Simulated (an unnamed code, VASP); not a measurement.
Two plane-wave programs on AlNi

Contents of INCAR:

```
SYSTEM = AlNi
PREC = Accurate ; ENCUT = 600
EDIFF = 1E-6 ; ISMEAR = 0
SIGMA = 0.1 ; LREAL = .False.
LASPH = .True. ; NELM = 120
ALGO = Normal ; ISIF = 2
LWAVE = .False. ; LCHARG = .False.
NBANDS = 14 ; GGA_COMPAT = .False.
```

KPOINTS

```
Automatic mesh
0
Gamma
  14 14 14
  0 0 0
```

File POSCAR:

```
AlNi
1.0
    2.8037492806      0.0000000000      0.0000000000
    0.0000000000      2.8037492806      0.0000000000
    0.0000000000      0.0000000000      2.8037492806
Al Ni
1 1
Direct
    0.5000000000      0.5000000000      0.5000000000
    0.0000000000      0.0000000000      0.0000000000
```

Input for the unnamed code:

```yaml
crystal:
  lattice:
    - [2.8037492806, 0.0, 0.0]
    - [0.0, 2.8037492806, 0.0]
    - [0.0, 0.0, 2.8037492806]
  atoms:
    - { symbol: Al, position: [0.5, 0.5, 0.5] }
    - { symbol: Ni, position: [0.0, 0.0, 0.0] }
basis:
  ecutwfc: 420
kpoints:
  mp_grid: { grid: [14, 14, 14] }
hamiltonian:
  xc: lda
  pseudopotentials: { kind: paw, paw: { folder: soft_1 } }
scf:
  occupations: { method: gaussian, width: 0.1 }
output:
  forces: true
  stress: true
  eigenvalues: true
```

Alike in both runs: task single point; functional LDA; k mesh 14 × 14 × 14; occupations gaussian, width 0.1 eV; no spin polarisation.

|  | VASP | unnamed code |
| --- | --- | --- |
| version | VASP 6.6.1 | unnamed code |
| potentials or method | VASP PAW LDA potentials, release 64 (Al, Ni) | scalar-relativistic, plane waves, PAW |
| plane-wave cutoff (eV) | 600 | 420 |
| valence electrons in the cell | 13 | 21 |

VASP gave:

- gap on the k mesh at the Fermi level (eV): none
- pressure (GPa): 6.5

**Question.** Which values does the unnamed code return?

**Answer.** gap on the k mesh at the Fermi level (eV): none; pressure (GPa): 6.0.

The unnamed code warns that its potentials were made for another functional, while VASP's fit it. LDA's correlation is that of Perdew and Zunger in VASP and of Perdew and Wang (1992) in the unnamed code. A gap of «none» marks a metal or a gap that the smearing closes. VASP's potentials hold 13 valence electrons a cell and the unnamed code's 21, so a difference there can come from the potentials and not from the codes.

Cost of the runs:

- unnamed code: 1.9 s of wall time on 4 threads of an Intel Xeon Platinum 8259CL (Skylake/Cascade Lake), started by `dft run input.yaml --threads 4 --pin off --max-ram 10240MiB --backend cpu --events-out ev --progress --plain --runs-dir out`.

Each run was timed once on a host shared with other jobs, which can slow it. A run may also have computed things that aren't shown. The unnamed code was a development build.
